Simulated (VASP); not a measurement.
# SrTiO3 (Pm-3m) in VASP: a series of runs

SrTiO3 is run at these levels: PBE; tasks: single point.

Everything below comes from runs of VASP 6.6.1. Logs are shortened: lines on timing, memory, paths and dates and some standing lists are left out, and cuts for length are marked.

### Step 1. The cell of the first run

The structure is cubic, space group Pm-3m (No. 221). Conventional cell: a = 3.825 Å, b = 3.825 Å, c = 3.825 Å, α = 90.00°, β = 90.00°, γ = 90.00°. Within 3.6 Å of Sr (site symmetry m-3m) lie 12 O at 2.70 Å and 8 Ti at 3.31 Å. Within 2.5 Å of Ti (site symmetry m-3m) lie 6 O at 1.91 Å. O (site symmetry 4/mmm) has 2 Ti at 1.91 Å within 2.5 Å.

### Step 2. Single point, PBE (11.19 Å³/atom)

Input file INCAR:

```
PREC     = Accurate       # precision mode
ENCUT    = 600            # plane-wave cutoff, eV
EDIFF    = 1E-6           # SCF threshold, eV
ISMEAR   = 0              # smearing method
SIGMA    = 0.01           # smearing width, eV
LREAL    = F              # projectors in reciprocal space
LASPH    = T              # aspherical terms in the spheres
NELM     = 120            # most SCF steps
ALGO     = Normal         # electronic algorithm
ISIF     = 2              # what is computed and relaxed
LWAVE    = F              # write WAVECAR
LCHARG   = F              # write CHGCAR
GGA      = PE             # functional
NBANDS   = 28             # bands
GGA_COMPAT= F
```

Input file KPOINTS:

```
regular mesh
0
Gamma
  8 8 8
```

Input file POSCAR:

```
SrTiO3
1.0
    3.8252837545      0.0000000000      0.0000000000
    0.0000000000      3.8252837545      0.0000000000
    0.0000000000      0.0000000000      3.8252837545
Sr Ti O
1 1 3
Direct
    0.5000000000      0.5000000000      0.5000000000
    0.0000000000      0.0000000000      0.0000000000
    0.5000000000      0.0000000000      0.0000000000
    0.0000000000      0.5000000000      0.0000000000
    0.0000000000      0.0000000000      0.5000000000
```

Potentials or basis: VASP PAW PBE potentials, release 64 (Sr_sv, Ti_sv, O).

Launch:

```bash
cat potpaw_PBE.64/Sr_sv/POTCAR potpaw_PBE.64/Ti_sv/POTCAR potpaw_PBE.64/O/POTCAR > POTCAR
mpirun -np 1 vasp_std > vasp.out
```

OUTCAR:

```text
PREC = Accurate
   ENCUT = 600
   EDIFF = 1E-6
   ISMEAR = 0
   LREAL = F
   LASPH = T
   NELM = 120
   ISIF = 2
   GGA = PE

 ion  position               nearest neighbor table
   1  0.500  0.500  0.500-   3 2.70   4 2.70   5 2.70   3 2.70   4 2.70   3 2.70   5 2.70   3 2.70
                             4 2.70   5 2.70   4 2.70   5 2.70   2 3.31   2 3.31   2 3.31   2 3.31
   2  0.000  0.000  0.000-   3 1.91   4 1.91   5 1.91   5 1.91   4 1.91   3 1.91   1 3.31   1 3.31
                             1 3.31   1 3.31   1 3.31   1 3.31   1 3.31   1 3.31
   3  0.500  0.000  0.000-   2 1.91   2 1.91   1 2.70   1 2.70   1 2.70   1 2.70
   4  0.000  0.500  0.000-   2 1.91   2 1.91   1 2.70   1 2.70   1 2.70   1 2.70
   5  0.000  0.000  0.500-   2 1.91   2 1.91   1 2.70   1 2.70   1 2.70   1 2.70

  LATTYP: Found a simple cubic cell.
 ALAT       =     3.8252837545

  Lattice vectors:

 A1 = (   3.8252837545,   0.0000000000,   0.0000000000)
 A2 = (   0.0000000000,   3.8252837545,   0.0000000000)
 A3 = (   0.0000000000,   0.0000000000,   3.8252837545)

Analysis of symmetry for initial positions (statically):
=====================================================================
 Subroutine PRICEL returns:
 Original cell was already a primitive cell.

 Routine SETGRP: Setting up the symmetry group for a
 simple cubic supercell.

 Subroutine GETGRP returns: Found 48 space group operations
 (whereof 48 operations were pure point group operations)
 out of a pool of 48 trial point group operations.

The static configuration has the point symmetry O_h .

Analysis of symmetry for dynamics (positions and initial velocities):
=====================================================================
 Subroutine PRICEL returns:
 Original cell was already a primitive cell.

 Routine SETGRP: Setting up the symmetry group for a
 simple cubic supercell.

 Subroutine GETGRP returns: Found 48 space group operations
 (whereof 48 operations were pure point group operations)
 out of a pool of 48 trial point group operations.

The dynamic configuration has the point symmetry O_h .

 Subroutine INISYM returns: Found 48 space group operations
 (whereof 48 operations are pure point group operations),
 and found     1 'primitive' translations

----------------------------------------------------------------------------------------

                                     Primitive cell

  volume of cell :      55.9746

  direct lattice vectors                    reciprocal lattice vectors
     3.825283755  0.000000000  0.000000000     0.261418515  0.000000000  0.000000000
     0.000000000  3.825283755  0.000000000     0.000000000  0.261418515  0.000000000
     0.000000000  0.000000000  3.825283755     0.000000000  0.000000000  0.261418515

  length of vectors
     3.825283755  3.825283755  3.825283755     0.261418515  0.261418515  0.261418515

  position of ions in fractional coordinates (direct lattice)
     0.500000000  0.500000000  0.500000000
     0.000000000  0.000000000  0.000000000
     0.500000000  0.000000000  0.000000000
     0.000000000  0.500000000  0.000000000
     0.000000000  0.000000000  0.500000000

  ion indices of the primitive-cell ions
   primitive index   ion index
                 1           1
                 2           2
                 3           3
                 4           4
                 5           5

----------------------------------------------------------------------------------------

 KPOINTS: regular mesh

Automatic generation of k-mesh.
 Grid dimensions read from file:
 generate k-points for:    8    8    8

 Generating k-lattice:

  Cartesian coordinates                     Fractional coordinates (reciprocal lattice)
     0.032677314  0.000000000  0.000000000     0.125000000  0.000000000  0.000000000
     0.000000000  0.032677314  0.000000000     0.000000000  0.125000000  0.000000000
     0.000000000  0.000000000  0.032677314     0.000000000  0.000000000  0.125000000

  Length of vectors
     0.032677314  0.032677314  0.032677314

  Shift w.r.t. Gamma in fractional coordinates (k-lattice)
     0.000000000  0.000000000  0.000000000

 Subroutine IBZKPT returns following result:
 ===========================================

 Found     35 irreducible k-points:

 Following reciprocal coordinates:
            Coordinates               Weight
  0.000000  0.000000  0.000000      1.000000
  0.125000  0.000000  0.000000      6.000000
  0.250000  0.000000  0.000000      6.000000
  0.375000  0.000000  0.000000      6.000000
  0.500000  0.000000  0.000000      3.000000
  0.125000  0.125000  0.000000     12.000000
[... 16 lines left out ...]
  0.375000  0.375000  0.125000     24.000000
  0.500000  0.375000  0.125000     24.000000
 [... further k-points ...]
   k-points           NKPTS =     35   k-points in BZ     NKDIM =     35   number of bands    NBANDS=     28
   number of dos      NEDOS =    301   number of ions     NIONS =      5
   total plane-waves  NPLWV =  32768
   dimension x,y,z NGX =    32 NGY =   32 NGZ =   32
   dimension x,y,z NGXF=    64 NGYF=   64 NGZF=   64
   ions per type =               1   1   3
   NGX,Y,Z   is equivalent  to a cutoff of  13.91, 13.91, 13.91 a.u.
   NGXF,Y,Z  is equivalent  to a cutoff of  27.81, 27.81, 27.81 a.u.
 SYSTEM =  unknown system
   PREC   = accura    normal or accurate (medium, high low for compatibility)
   ISTART =      0    job   : 0-new  1-cont  2-samecut
   ICHARG =      2    charge: 1-file 2-atom 10-const
   ISPIN  =      1    spin polarized calculation?
   LNONCOLLINEAR =      F non collinear calculations
   LSORBIT =      F    spin-orbit coupling
   LASPH  =      T    aspherical Exc in radial PAW
   ENCUT  =  600.0 eV  44.10 Ry    6.64 a.u.   7.64  7.64  7.64*2*pi/ulx,y,z
   NELM   =    120;   NELMIN=  2; NELMDL= -5     # of ELM steps
   EDIFF  = 0.1E-05   stopping-criterion for ELM
   LREAL  =      F    real-space projection
   EDIFFG = 0.1E-04   stopping-criterion for IOM
   NSW    =      0    number of steps for IOM
   IBRION =     -1    ionic relax: 0-MD 1-quasi-New 2-CG
   NFREE  =      0    steps in history (QN), initial steepest desc. (CG)
   ISIF   =      2    stress and relaxation
   ISYM   =      2    0-nonsym 1-usesym 2-fastsym
   POTIM  = 0.5000    time-step for ionic-motion
   TEBEG  =    0.0;   TEEND  =   0.0 temperature during run
   PSTRESS=    0.0 pullay stress
   NELECT =      40.0000    total number of electrons
   NUPDOWN=      -1.0000    fix difference up-down
   EMIN   =  10.00;   EMAX   =-10.00  energy-range for DOS
   EFERMI =   0.00;   METHOD = LEGACY
   ISMEAR =     0;   SIGMA  =   0.01  broadening in eV -4-tet -1-fermi 0-gaus
   EFERMI_NEDOS =   21; number of points for ismear=-14 and -15
   IALGO  =     38    algorithm
   IMIX   =      4    mixing-type and parameters
     AMIX     =   0.40;   BMIX     =  1.00
     AMIX_MAG =   1.60;   BMIX_MAG =  1.00
  volume/ion in A,a.u.               =      11.19        75.55
  Fermi-wavevector in a.u.,A,eV,Ry     =   1.463630  2.765859 29.146557  2.142211
  Thomas-Fermi vector in A             =   2.579702
   LORBIT       =      0    0 simple, 1 ext, 2 COOP (PROOUT), +10 PAW based schemes
   GGA     = PE    functional components
   LHFCALC =     F    Hartree Fock is set to
   AEXX    =    0.0000 exact exchange contribution
   IVDW    =     0    specifies the selected vdW correction
   LEPSILON=     F    determine dielectric tensor
   LRPA    =     F    only Hartree local field effects (RPA)
 non-spin polarized calculation
 Gauss-broadening in eV      SIGMA  =   0.01
  energy-cutoff  :      600.00
  volume of cell :       55.97
 maximum number of plane-waves:      1888
 NGX is ok and might be reduce to    32

 number of electron      40.0000013 magnetization

 Free energy of the ion-electron system (eV)
  ---------------------------------------------------
  ext. energy  EPLUGINS =         0.00000000
  ---------------------------------------------------
  free energy    TOTEN  =       -39.82583578 eV

  energy without entropy =      -39.82583578  energy(sigma->0) =      -39.82583578

 E-fermi :   4.7289     XC(G=0): -11.6012

 val. band max:        4.6853506431   @ k =   0.5000   0.5000   0.5000
 cond. band min:       6.6534978318   @ k =   0.0000   0.0000   0.0000
 fundamental gap:      1.9681471887
 Fermi energy:         4.7289425340

 k-point     1 :       0.0000    0.0000    0.0000
  band No.  band energies     occupation
      1     -51.5195      2.00000
      2     -27.9208      2.00000
      3     -27.8106      2.00000
      4     -27.8106      2.00000
      5     -27.8106      2.00000
      6     -12.9694      2.00000
[... 20 lines left out ...]
     27      10.1668      0.00000
     28      11.4717      0.00000

 k-point     2 :       0.1250    0.0000    0.0000
  band No.  band energies     occupation
      1     -51.5192      2.00000
      2     -27.9434      2.00000
      3     -27.8100      2.00000
      4     -27.8100      2.00000
      5     -27.7973      2.00000
      6     -12.9790      2.00000
[... 20 lines left out ...]
     27      10.4590      0.00000
     28      11.8531      0.00000

 k-point     3 :       0.2500    0.0000    0.0000
  band No.  band energies     occupation
      1     -51.5184      2.00000
      2     -27.9890      2.00000
      3     -27.8085      2.00000
      4     -27.8085      2.00000
      5     -27.7738      2.00000
      6     -13.0623      2.00000
[... 20 lines left out ...]
     27      11.2079      0.00000
     28      12.8826      0.00000

 k-point     4 :       0.3750    0.0000    0.0000
  band No.  band energies     occupation
      1     -51.5176      2.00000
      2     -28.0291      2.00000
      3     -27.8071      2.00000
      4     -27.8071      2.00000
      5     -27.7554      2.00000
      6     -13.1904      2.00000
[... 578 lines left out ...]
     27      13.1315      0.00000
     28      13.4585      0.00000

 k-point    23 :       0.3750    0.3750    0.1250
  band No.  band energies     occupation
      1     -51.5154      2.00000
      2     -27.9477      2.00000
      3     -27.8895      2.00000
      4     -27.8208      2.00000
      5     -27.8051      2.00000
      6     -12.5321      2.00000
[... 20 lines left out ...]
     27      13.2307      0.00000
     28      13.6645      0.00000

 k-point    24 :       0.5000    0.3750    0.1250
  band No.  band energies     occupation
      1     -51.5151      2.00000
      2     -27.9393      2.00000
      3     -27.8890      2.00000
      4     -27.8266      2.00000
      5     -27.8174      2.00000
      6     -12.4372      2.00000
[... 20 lines left out ...]
     27      13.4900      0.00000
     28      13.7892      0.00000

 [... further k-points ...]

------------------------ aborting loop because EDIFF is reached ----------------------------------------

  FORCE on cell =-STRESS in cart. coord.  units (eV):
  Direction    XX          YY          ZZ          XY          YZ          ZX
  --------------------------------------------------------------------------------------
  -------------------------------------------------------------------------------------
  Total        6.3697088      6.3697088      6.3697088      0.0000000     -0.0000000      0.0000000
  in kB      182.3220475    182.3220475    182.3220475      0.0000000     -0.0000000      0.0000000
  external PRESSURE =     182.3220475 kB  Pullay stress =       0.0000000 kB

 VOLUME and BASIS-vectors are now :
 -----------------------------------------------------------------------------
  energy-cutoff  :      600.00
  volume of cell :       55.97
      direct lattice vectors                 reciprocal lattice vectors
     3.825283755  0.000000000  0.000000000     0.261418515  0.000000000  0.000000000
     0.000000000  3.825283755  0.000000000     0.000000000  0.261418515  0.000000000
     0.000000000  0.000000000  3.825283755     0.000000000  0.000000000  0.261418515

 POSITION                                       TOTAL-FORCE (eV/Angst)
 -----------------------------------------------------------------------------------
      1.91264      1.91264      1.91264         0.000000      0.000000      0.000000
      0.00000      0.00000      0.00000         0.000000      0.000000      0.000000
      1.91264      0.00000      0.00000         0.000000      0.000000      0.000000
      0.00000      1.91264      0.00000         0.000000      0.000000      0.000000
      0.00000      0.00000      1.91264         0.000000      0.000000      0.000000
 -----------------------------------------------------------------------------------
    total drift:                                0.000000      0.000000     -0.000000

  FREE ENERGIE OF THE ION-ELECTRON SYSTEM (eV)
  ---------------------------------------------------
  free  energy   TOTEN  =       -39.8258357830 eV

  energy  without entropy=      -39.8258357830  energy(sigma->0) =      -39.82583578
```

Run time: 48 s. Hardware: 1 thread of Intel Xeon 8481C, shared host; peak memory 0.22 GiB.

Results:

* Free energy: -39.8258 eV
* Pressure: 18.2 GPa
* Band gap on the k mesh: 1.97 eV (least direct gap 2.28 eV)

Levels at points of the mesh, in eV from the valence-band top:
```
           k point  band 16  band 17  band 18  band 19  band 20  band 21  band 22  band 23  band 24  band 25
(0.00, 0.00, 0.00)    -1.28    -1.28    -0.31    -0.31    -0.31     1.97     1.97     1.97     4.75     4.75
(0.50, 0.00, 0.00)    -2.51    -2.51    -2.19    -0.72    -0.72     2.17     4.11     4.11     4.79     7.18
(0.50, 0.50, 0.00)    -3.10    -1.67    -1.63    -1.63    -0.10     4.12     4.12     4.60     5.86     8.20
(0.50, 0.50, 0.50)    -3.91    -3.91     0.00     0.00     0.00     4.87     4.87     4.87     7.19     7.19
```

Caveat: the cell stands under pressure. A k mesh can miss the band edges.

### Step 3. Single point, PBE (11.55 Å³/atom)

This run uses another cell than the first one, of 11.55 Å³/atom.

Input file INCAR:

```
PREC = Accurate
ENCUT = 600
EDIFF = 1E-6
ISMEAR = 0
SIGMA = 0.01
LREAL = False
LASPH = True
NELM = 120
ALGO = Normal
ISIF = 2
LWAVE = False
LCHARG = False
GGA = PE
NBANDS = 28
GGA_COMPAT = False
```

Input file KPOINTS:

```
Automatic mesh
0
Gamma
  8 8 8
```

Edit POSCAR of step 2 so:

```diff
@@ -2,5 +2,5 @@
 1.0
-    3.8252837545      0.0000000000      0.0000000000
-    0.0000000000      3.8252837545      0.0000000000
-    0.0000000000      0.0000000000      3.8252837545
+    3.8655528586      0.0000000000      0.0000000000
+    0.0000000000      3.8655528586      0.0000000000
+    0.0000000000      0.0000000000      3.8655528586
 Sr Ti O
```

Potentials or basis: VASP PAW PBE potentials, release 64 (Sr_sv, Ti_sv, O).

Launch:

```bash
cat potpaw_PBE.64/Sr_sv/POTCAR potpaw_PBE.64/Ti_sv/POTCAR potpaw_PBE.64/O/POTCAR > POTCAR
mpirun -np 1 vasp_std > vasp.out
```

Wall time 48 s (1 thread of Intel Xeon (Emerald Rapids), shared host); peak memory 0.22 GiB.

It converged, with:

```yaml
Free_energy: -39.9921 eV
Pressure: 11.0 GPa
Band_gap_on_the_k_mesh: 1.91 eV (least direct gap 2.25 eV)
```

Levels at points of the mesh, in eV from the valence-band top:
```
           k point  band 17  band 18  band 19  band 20  band 21  band 22  band 23  band 24
(0.00, 0.00, 0.00)    -1.22    -0.34    -0.34    -0.34     1.91     1.91     1.91     4.52
(0.50, 0.00, 0.00)    -2.43    -2.08    -0.73    -0.73     2.10     3.94     3.94     4.55
(0.50, 0.50, 0.00)    -1.70    -1.60    -1.60    -0.10     3.95     3.95     4.42     5.56
(0.50, 0.50, 0.50)    -3.82     0.00     0.00     0.00     4.66     4.66     4.66     7.07
```

Caveat: the cell stands under pressure.
